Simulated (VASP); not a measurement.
# Cr (Im-3m) in VASP: single point with r2SCAN

Aim: the single point of Cr with r2SCAN.

Program: VASP 6.6.1. These are calculated values, not measurements. Logs are shortened: lines on timing, memory, paths and dates and some standing lists are left out, and cuts for length are marked.

**1. The cell of the first run**

The structure is cubic, space group Im-3m (No. 229). Conventional cell: a = 2.987 Å, b = 2.987 Å, c = 2.987 Å, α = 90.00°, β = 90.00°, γ = 90.00°. Cr (site symmetry m-3m) has 14 Cr at 2.59 to 2.99 Å within 3.4 Å.

**2. Single point, r2SCAN**

The input, POSCAR:

```
Cr
1.0
    0.0000000000      0.0000000000      2.9873160000
    2.9873160000      0.0000000000      0.0000000000
    0.0000000000      2.9873160000      0.0000000000
Cr
2
Direct
    0.0000000000      0.0000000000      0.0000000000
    0.5000000000      0.5000000000      0.5000000000
```

The input, INCAR.step1:

```
SYSTEM = Cr
  ALGO = Normal
  EDIFF = 1E-5
  ENCUT = 550
  GGA = PE
  GGA_COMPAT = .False.
  ISMEAR = -1
  LASPH = .True.
  LCHARG = .False.
  LREAL = .False.
  LWAVE = .True.
  NBANDS = 19
  NELM = 120
  PREC = Accurate
  SIGMA = 0.1025
```

The input, INCAR.step2:

```
SYSTEM = Cr
  ALGO = Normal
  EDIFF = 1E-6
  ENCUT = 550
  GGA_COMPAT = .False.
  ISIF = 2
  ISMEAR = -1
  ISTART = 1
  LASPH = .True.
  LCHARG = .False.
  LMIXTAU = .True.
  LREAL = .False.
  LWAVE = .False.
  METAGGA = R2SCAN
  NBANDS = 19
  NELM = 120
  PREC = Accurate
  SIGMA = 0.1025
```

The input, KPOINTS:

```
k-points
0
Gamma
  8 8 8
  0 0 0
```

Potentials or basis: VASP PAW PBE potentials, release 64 (Cr_pv).

On the command line:

```bash
$ cat potpaw_PBE.64/Cr_pv/POTCAR > POTCAR
$ cp INCAR.step1 INCAR
$ mpirun -np 1 vasp_std > vasp.out
$ cp INCAR.step2 INCAR
$ mpirun -np 1 vasp_std > vasp.out
```

OUTCAR:

```text
SYSTEM = Cr
   EDIFF = 1E-6
   ENCUT = 550
   ISIF = 2
   ISMEAR = -1
   ISTART = 1
   LASPH = .True.
   LREAL = .False.
   METAGGA = R2SCAN
   NELM = 120
   PREC = Accurate

 ion  position               nearest neighbor table
   1  0.000  0.000  0.000-   2 2.59   2 2.59   2 2.59   2 2.59   2 2.59   2 2.59   2 2.59   2 2.59

   2  0.500  0.500  0.500-   1 2.59   1 2.59   1 2.59   1 2.59   1 2.59   1 2.59   1 2.59   1 2.59

  LATTYP: Found a simple cubic cell.
 ALAT       =     2.9873160000

  Lattice vectors:

 A1 = (   0.0000000000,   0.0000000000,   2.9873160000)
 A2 = (   2.9873160000,   0.0000000000,   0.0000000000)
 A3 = (   0.0000000000,   2.9873160000,   0.0000000000)

Analysis of symmetry for initial positions (statically):
=====================================================================
 Subroutine PRICEL returns following result:

  LATTYP: Found a body centered cubic cell.
 ALAT       =     2.9873160000

  Lattice vectors:

 A1 = (   1.4936580000,  -1.4936580000,   1.4936580000)
 A2 = (   1.4936580000,   1.4936580000,  -1.4936580000)
 A3 = (  -1.4936580000,   1.4936580000,   1.4936580000)

   2 primitive cells build up your supercell.

 Routine SETGRP: Setting up the symmetry group for a
 simple cubic supercell.

 Subroutine GETGRP returns: Found 48 space group operations
 (whereof 48 operations were pure point group operations)
 out of a pool of 48 trial point group operations.

The static configuration has the point symmetry O_h .

Analysis of symmetry for dynamics (positions and initial velocities):
=====================================================================
 Subroutine PRICEL returns following result:

  LATTYP: Found a body centered cubic cell.
 ALAT       =     2.9873160000

  Lattice vectors:

 A1 = (   1.4936580000,  -1.4936580000,   1.4936580000)
 A2 = (   1.4936580000,   1.4936580000,  -1.4936580000)
 A3 = (  -1.4936580000,   1.4936580000,   1.4936580000)

   2 primitive cells build up your supercell.

 Routine SETGRP: Setting up the symmetry group for a
 simple cubic supercell.

 Subroutine GETGRP returns: Found 48 space group operations
 (whereof 48 operations were pure point group operations)
 out of a pool of 48 trial point group operations.

The dynamic configuration has the point symmetry O_h .

 Subroutine INISYM returns: Found 48 space group operations
 (whereof 48 operations are pure point group operations),
 and found     2 'primitive' translations

----------------------------------------------------------------------------------------

                                     Primitive cell

  volume of cell :      13.3295

  direct lattice vectors                    reciprocal lattice vectors
     1.493658000 -1.493658000  1.493658000     0.334748651  0.000000000  0.334748651
     1.493658000  1.493658000 -1.493658000     0.334748651  0.334748651 -0.000000000
    -1.493658000  1.493658000  1.493658000     0.000000000  0.334748651  0.334748651

  length of vectors
     2.587091545  2.587091545  2.587091545     0.473406082  0.473406082  0.473406082

  position of ions in fractional coordinates (direct lattice)
     0.000000000  0.000000000  0.000000000

  ion indices of the primitive-cell ions
   primitive index   ion index
                 1           1

----------------------------------------------------------------------------------------

 KPOINTS: k-points

Automatic generation of k-mesh.
 Grid dimensions read from file:
 generate k-points for:    8    8    8

 Generating k-lattice:

  Cartesian coordinates                     Fractional coordinates (reciprocal lattice)
     0.000000000  0.000000000  0.041843581     0.125000000  0.000000000  0.000000000
     0.041843581  0.000000000  0.000000000     0.000000000  0.125000000  0.000000000
     0.000000000  0.041843581  0.000000000     0.000000000  0.000000000  0.125000000

  Length of vectors
     0.041843581  0.041843581  0.041843581

  Shift w.r.t. Gamma in fractional coordinates (k-lattice)
     0.000000000  0.000000000  0.000000000

 Subroutine IBZKPT returns following result:
 ===========================================

 Found     35 irreducible k-points:

 Following reciprocal coordinates:
            Coordinates               Weight
  0.000000  0.000000  0.000000      1.000000
  0.125000  0.000000  0.000000      6.000000
  0.250000  0.000000  0.000000      6.000000
  0.375000  0.000000  0.000000      6.000000
  0.500000  0.000000  0.000000      3.000000
  0.125000  0.125000  0.000000     12.000000
[... 16 lines left out ...]
  0.375000  0.375000  0.125000     24.000000
  0.500000  0.375000  0.125000     24.000000
 [... further k-points ...]
   k-points           NKPTS =     35   k-points in BZ     NKDIM =     35   number of bands    NBANDS=     19
   number of dos      NEDOS =    301   number of ions     NIONS =      2
   total plane-waves  NPLWV =  13824
   dimension x,y,z NGX =    24 NGY =   24 NGZ =   24
   dimension x,y,z NGXF=    48 NGYF=   48 NGZF=   48
   ions per type =               2
   NGX,Y,Z   is equivalent  to a cutoff of  13.36, 13.36, 13.36 a.u.
   NGXF,Y,Z  is equivalent  to a cutoff of  26.71, 26.71, 26.71 a.u.
 SYSTEM =  Cr
   PREC   = accura    normal or accurate (medium, high low for compatibility)
   ISTART =      1    job   : 0-new  1-cont  2-samecut
   ICHARG =      0    charge: 1-file 2-atom 10-const
   ISPIN  =      1    spin polarized calculation?
   LNONCOLLINEAR =      F non collinear calculations
   LSORBIT =      F    spin-orbit coupling
   LASPH  =      T    aspherical Exc in radial PAW
   ENCUT  =  550.0 eV  40.42 Ry    6.36 a.u.   5.71  5.71  5.71*2*pi/ulx,y,z
   NELM   =    120;   NELMIN=  2; NELMDL=  0     # of ELM steps
   EDIFF  = 0.1E-05   stopping-criterion for ELM
   LREAL  =      F    real-space projection
   EDIFFG = 0.1E-04   stopping-criterion for IOM
   NSW    =      0    number of steps for IOM
   IBRION =     -1    ionic relax: 0-MD 1-quasi-New 2-CG
   NFREE  =      0    steps in history (QN), initial steepest desc. (CG)
   ISIF   =      2    stress and relaxation
   ISYM   =      2    0-nonsym 1-usesym 2-fastsym
   POTIM  = 0.5000    time-step for ionic-motion
   TEBEG  =    0.0;   TEEND  =   0.0 temperature during run
   PSTRESS=    0.0 pullay stress
   NELECT =      24.0000    total number of electrons
   NUPDOWN=      -1.0000    fix difference up-down
   EMIN   =  10.00;   EMAX   =-10.00  energy-range for DOS
   EFERMI =   0.00;   METHOD = LEGACY
   ISMEAR =    -1;   SIGMA  =   0.10  broadening in eV -4-tet -1-fermi 0-gaus
   EFERMI_NEDOS =   21; number of points for ismear=-14 and -15
   IALGO  =     38    algorithm
   IMIX   =      4    mixing-type and parameters
     AMIX     =   0.40;   BMIX     =  1.00
     AMIX_MAG =   1.60;   BMIX_MAG =  1.00
  volume/ion in A,a.u.               =      13.33        89.95
  Fermi-wavevector in a.u.,A,eV,Ry     =   1.580753  2.987190 33.997977  2.498781
  Thomas-Fermi vector in A             =   2.680933
   LORBIT       =      0    0 simple, 1 ext, 2 COOP (PROOUT), +10 PAW based schemes
   METAGGA = R2SCAN    functional components
   LHFCALC =     F    Hartree Fock is set to
   AEXX    =    0.0000 exact exchange contribution
   IVDW    =     0    specifies the selected vdW correction
   LEPSILON=     F    determine dielectric tensor
   LRPA    =     F    only Hartree local field effects (RPA)
 non-spin polarized calculation
  energy-cutoff  :      550.00
  volume of cell :       26.66
 maximum number of plane-waves:       804
 NGX is ok and might be reduce to    24
   NGX = 11   NGY = 11   NGZ = 11

 number of electron      24.0000003 magnetization

 Free energy of the ion-electron system (eV)
  ---------------------------------------------------
  ext. energy  EPLUGINS =         0.00000000
  ---------------------------------------------------
  free energy    TOTEN  =       -29.18764848 eV

  energy without entropy =      -29.13908334  energy(sigma->0) =      -29.16336591

 E-fermi :   8.9478     XC(G=0): -14.0705

 val. band max:        8.9039318399   @ k =   0.5000   0.5000   0.1250
 cond. band min:       8.9775394298   @ k =   0.2500   0.1250   0.0000
 fundamental gap:      0.0736075899
 Fermi energy:         8.9478345267

 k-point     1 :       0.0000    0.0000    0.0000
  band No.  band energies     occupation
      1     -35.9671      2.00000
      2     -35.9671      2.00000
      3     -35.9671      2.00000
      4     -35.5448      2.00000
      5     -35.5448      2.00000
      6     -35.5448      2.00000
[... 11 lines left out ...]
     18      11.8570      0.00000
     19      11.9378      0.00000

 k-point     2 :       0.1250    0.0000    0.0000
  band No.  band energies     occupation
      1     -35.9664      2.00000
      2     -35.9501      2.00000
      3     -35.9501      2.00000
      4     -35.5768      2.00000
      5     -35.5598      2.00000
      6     -35.5598      2.00000
[... 11 lines left out ...]
     18      11.8499      0.00000
     19      11.9369      0.00000

 k-point     3 :       0.2500    0.0000    0.0000
  band No.  band energies     occupation
      1     -35.9579      2.00000
      2     -35.9019      2.00000
      3     -35.9019      2.00000
      4     -35.6608      2.00000
      5     -35.6031      2.00000
      6     -35.6031      2.00000
[... 11 lines left out ...]
     18      11.8207      0.00000
     19      11.9363      0.00000

 k-point     4 :       0.3750    0.0000    0.0000
  band No.  band energies     occupation
      1     -35.9270      2.00000
      2     -35.8310      2.00000
      3     -35.8310      2.00000
      4     -35.7668      2.00000
      5     -35.6692      2.00000
      6     -35.6692      2.00000
[... 11 lines left out ...]
     18      11.6954      0.00000
     19      11.9462      0.00000

 k-point     5 :       0.5000    0.0000    0.0000
  band No.  band energies     occupation
      1     -35.8624      2.00000
      2     -35.8624      2.00000
      3     -35.7491      2.00000
      4     -35.7491      2.00000
      5     -35.7491      2.00000
      6     -35.7491      2.00000
[... 11 lines left out ...]
     18      11.1480      0.00000
     19      12.0163      0.00000

 k-point     6 :       0.1250    0.1250    0.0000
  band No.  band energies     occupation
      1     -35.9939      2.00000
      2     -35.9342      2.00000
      3     -35.9070      2.00000
      4     -35.6359      2.00000
      5     -35.5736      2.00000
      6     -35.5450      2.00000
[... 11 lines left out ...]
     18      11.8511      0.00000
     19      11.9359      0.00000

 k-point     7 :       0.2500    0.1250    0.0000
  band No.  band energies     occupation
      1     -36.0081      2.00000
      2     -35.8894      2.00000
      3     -35.8423      2.00000
      4     -35.7359      2.00000
      5     -35.6133      2.00000
      6     -35.5644      2.00000
[... 11 lines left out ...]
     18      11.8370      0.00000
     19      11.9342      0.00000

 k-point     8 :       0.3750    0.1250    0.0000
  band No.  band energies     occupation
      1     -35.9922      2.00000
      2     -35.8456      2.00000
      3     -35.8235      2.00000
      4     -35.7661      2.00000
      5     -35.6740      2.00000
      6     -35.6154      2.00000
[... 256 lines left out ...]
 k-point    20 :       0.2500    0.2500    0.1250
  band No.  band energies     occupation
      1     -36.0377      2.00000
      2     -35.9064      2.00000
      3     -35.8786      2.00000
      4     -35.7161      2.00000
      5     -35.6337      2.00000
      6     -35.5642      2.00000
[... 11 lines left out ...]
     18      11.8464      0.00000
     19      11.9287      0.00000

 k-point    21 :       0.3750    0.2500    0.1250
  band No.  band energies     occupation
      1     -36.0585      2.00000
      2     -35.9731      2.00000
      3     -35.8427      2.00000
      4     -35.6913      2.00000
      5     -35.6543      2.00000
      6     -35.5754      2.00000
[... 11 lines left out ...]
     18      11.8401      0.00000
     19      11.9298      0.00000

 k-point    22 :       0.5000    0.2500    0.1250
  band No.  band energies     occupation
      1     -36.0381      2.00000
      2     -36.0381      2.00000
      3     -35.7653      2.00000
      4     -35.7653      2.00000
      5     -35.6062      2.00000
      6     -35.6062      2.00000
[... 11 lines left out ...]
     18      11.6543      0.00000
     19      12.0807      0.00000

 k-point    23 :       0.3750    0.3750    0.1250
  band No.  band energies     occupation
      1     -36.0991      2.00000
      2     -36.0542      2.00000
      3     -35.8045      2.00000
      4     -35.7183      2.00000
      5     -35.6068      2.00000
      6     -35.5673      2.00000
[... 11 lines left out ...]
     18      11.8474      0.00000
     19      11.9251      0.00000

 k-point    24 :       0.5000    0.3750    0.1250
  band No.  band energies     occupation
      1     -36.1003      2.00000
      2     -36.1003      2.00000
      3     -35.7583      2.00000
      4     -35.7583      2.00000
      5     -35.5779      2.00000
      6     -35.5779      2.00000
[... 11 lines left out ...]
     18      11.8275      0.00000
     19      12.2455      0.00000

 [... further k-points ...]

------------------------ aborting loop because EDIFF is reached ----------------------------------------

  FORCE on cell =-STRESS in cart. coord.  units (eV):
  Direction    XX          YY          ZZ          XY          YZ          ZX
  --------------------------------------------------------------------------------------
  -------------------------------------------------------------------------------------
  Total       -5.2484948     -5.2484948     -5.2484948      0.0000000     -0.0000000      0.0000000
  in kB     -315.4291742   -315.4291742   -315.4291742      0.0000000     -0.0000000      0.0000000
  external PRESSURE =    -315.4291742 kB  Pullay stress =       0.0000000 kB

 VOLUME and BASIS-vectors are now :
 -----------------------------------------------------------------------------
  energy-cutoff  :      550.00
  volume of cell :       26.66
      direct lattice vectors                 reciprocal lattice vectors
     0.000000000  0.000000000  2.987316000     0.000000000  0.000000000  0.334748651
     2.987316000  0.000000000  0.000000000     0.334748651  0.000000000  0.000000000
     0.000000000  2.987316000  0.000000000     0.000000000  0.334748651  0.000000000

 POSITION                                       TOTAL-FORCE (eV/Angst)
 -----------------------------------------------------------------------------------
      0.00000      0.00000      0.00000         0.000000      0.000000      0.000000
      1.49366      1.49366      1.49366        -0.000000     -0.000000     -0.000000
 -----------------------------------------------------------------------------------
    total drift:                                0.000000     -0.000000      0.000000

  FREE ENERGIE OF THE ION-ELECTRON SYSTEM (eV)
  ---------------------------------------------------
  free  energy   TOTEN  =       -29.1876484848 eV

  energy  without entropy=      -29.1390833437  energy(sigma->0) =      -29.16336591
```

Wall time 1.8 min (1 thread of Intel Xeon 8259CL, shared host); peak memory 0.15 GiB.

Results:

```
Free energy            : -29.1876 eV
Pressure               : -31.5 GPa
Band gap on the k mesh : zero (bands 12 and 13 overlap by 1.06 eV)
```

Levels at points of the mesh, in eV from the Fermi level:
```tsv
k point	band 9	band 10	band 11	band 12	band 13	band 14	band 15	band 16
(0.00, 0.00, 0.00)	-3.50	-0.78	-0.78	-0.78	1.25	1.26	2.05	2.05
(0.50, 0.00, 0.00)	-1.26	-1.26	-0.36	-0.36	-0.36	-0.36	0.58	0.58
(0.50, 0.50, 0.00)	-2.10	-2.10	0.69	0.69	1.14	1.14	1.52	1.52
(0.50, 0.50, 0.50)	-2.13	-2.13	-2.13	-2.13	1.57	1.57	1.57	1.57
```

Caveat: the cell stands under tension; the PAW data sets were made with another functional, which shifts forces and pressure a little; the run has no spin polarisation.

The gap in the log of VASP goes by the Fermi energy; the results here count the filled bands.